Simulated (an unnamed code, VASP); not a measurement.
One calculation of HfS2, two programs

File INCAR:

```
SYSTEM = HfS2
ALGO = Normal
EDIFF = 1E-6
ENCUT = 500
GGA = PE
GGA_COMPAT = .FALSE.
ISIF = 2
ISMEAR = 0
LASPH = .TRUE.
LCHARG = .FALSE.
LREAL = .FALSE.
LWAVE = .FALSE.
NBANDS = 18
NELM = 120
PREC = Accurate
SIGMA = 0.05
```

The input KPOINTS:

```
k-points
0
G
  9 9 4
  0 0 0
```

The input POSCAR:

```
HfS2
1.0
    3.5060837335      0.0000000000      0.0000000000
   -1.7530418668      3.0363575810      0.0000000000
    0.0000000000      0.0000000000      6.8420286659
Hf S
1 2
Direct
    0.0000000000      0.0000000000      0.0000000000
    0.6666666667      0.3333333333      0.7886160202
    0.3333333333      0.6666666667      0.2113839798
```

Input for the unnamed code:

```yaml
crystal:
  lattice:
    - [3.5060837335, 0.0, 0.0]
    - [-1.7530418668, 3.036357581, 0.0]
    - [0.0, 0.0, 6.8420286659]
  atoms:
    - { symbol: Hf, position: [0.0, 0.0, 0.0] }
    - { symbol: S, position: [0.6666666667, 0.3333333333, 0.7886160202] }
    - { symbol: S, position: [0.3333333333, 0.6666666667, 0.2113839798] }
basis:
  ecutwfc: 420
kpoints:
  mp_grid: { grid: [9, 9, 4] }
hamiltonian:
  xc: pbe
  pseudopotentials: { kind: paw, paw: { folder: soft_1 } }
scf:
  occupations: { method: gaussian, width: 0.05 }
output:
  forces: true
  stress: true
  eigenvalues: true
```

Change from the starting cell: mode 6 frozen in at +0.000 Å, equal normal strain along x and y -0.0400.

Alike in both runs: task single point; functional PBE; k mesh 9 × 9 × 4; occupations gaussian, width 0.05 eV; no spin polarisation.

|  | VASP | unnamed code |
| --- | --- | --- |
| version | VASP 6.6.1 | unnamed code |
| potentials or method | VASP PAW PBE potentials, release 64 (Hf_pv, S), cutoff 500 eV | scalar-relativistic, plane waves, PAW |
| valence electrons in the cell | 22 | 38 |

VASP gave:

| Item | Value |
| --- | --- |
| gap on the k mesh at the Fermi level (eV) | 0.94 |
| least direct gap on the mesh (eV) | 2.02 |
| pressure (GPa) | 7.8 |
| traceless stress, the component that is largest in VASP (GPa) | -2.63 |
| rms of the force components (eV/Å) | 0.386 |

**Question.** Estimate the unnamed code's values.

**Answer.** gap on the k mesh at the Fermi level (eV): 0.91; least direct gap on the mesh (eV): 1.98; pressure (GPa): 8.3; traceless stress, the component that is largest in VASP (GPa): -2.66; rms of the force components (eV/Å): 0.417.

Atom by atom the forces differ by 0.031 eV/Å (rms over components). VASP's potentials hold 22 valence electrons a cell and the unnamed code's 38, so a difference there can come from the potentials and not from the codes.

Spin-orbit coupling is off throughout.

Time and hardware:

|  | unnamed code | VASP |
| --- | --- | --- |
| wall time | 9.4 s | not given |
| run on | 1 thread | 1 core |
| processor | Arm Neoverse N1 | Intel Xeon 6975P-C (Granite Rapids) |
| launch command | `dft run input.yaml --threads 1 --pin off --max-ram 2048MiB --backend cpu --events-out ev --progress --plain --runs-dir out` | `mpirun -np 1 vasp_std > vasp.out` |

Each time is that of a single run on a shared host, so it is rough. A time includes anything else that the run computed. The unnamed code was a development build. These times show the scale of the cost.
